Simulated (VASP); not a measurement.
Here is a VASP 6.6.1 calculation.

Contents of INCAR:

```
PREC = Accurate
ENCUT = 500
EDIFF = 1E-6
ISMEAR = 0
SIGMA = 0.02
LREAL = False
LASPH = True
NELM = 120
ALGO = Normal
ISIF = 2
LWAVE = False
LCHARG = False
GGA = PE
NBANDS = 46
GGA_COMPAT = False
```

Contents of KPOINTS:

```
regular mesh
0
Gamma
  4 4 4
```

Contents of POSCAR:

```
GaAs
1.0
    5.6500000000      0.0000000000      0.0000000000
    0.0000000000      5.6500000000      0.0000000000
    0.0000000000      0.0000000000      5.6500000000
Ga As
4 4
Direct
    0.0000000000      0.0000000000      0.0000000000
    0.0000000000      0.5000000000      0.5000000000
    0.5000000000      0.0000000000      0.5000000000
    0.5000000000      0.5000000000      0.0000000000
    0.2500000000      0.2500000000      0.2500000000
    0.2500000000      0.7500000000      0.7500000000
    0.7500000000      0.2500000000      0.7500000000
    0.7500000000      0.7500000000      0.2500000000
```

Potentials or basis: VASP PAW PBE potentials, release 64 (Ga_d, As).

Command:

```bash
$ cat potpaw_PBE.64/Ga_d/POTCAR potpaw_PBE.64/As/POTCAR > POTCAR
$ mpirun -np 1 vasp_std > vasp.out
```

Q: What does it give for the pressure?

A: 3.6 GPa.

Q: Predict the band gap on the k mesh.

A: 0.53 eV.

Caveat: the cell stands under pressure; semilocal functionals underestimate gaps, and a narrow one can read as zero. A k mesh can miss the band edges.

Cost: the PBE single point behind this (8 atoms in its input) took 2.6 min of wall time on one MPI rank of Intel Xeon 8481C. The host was shared with other jobs, which can slow a run.
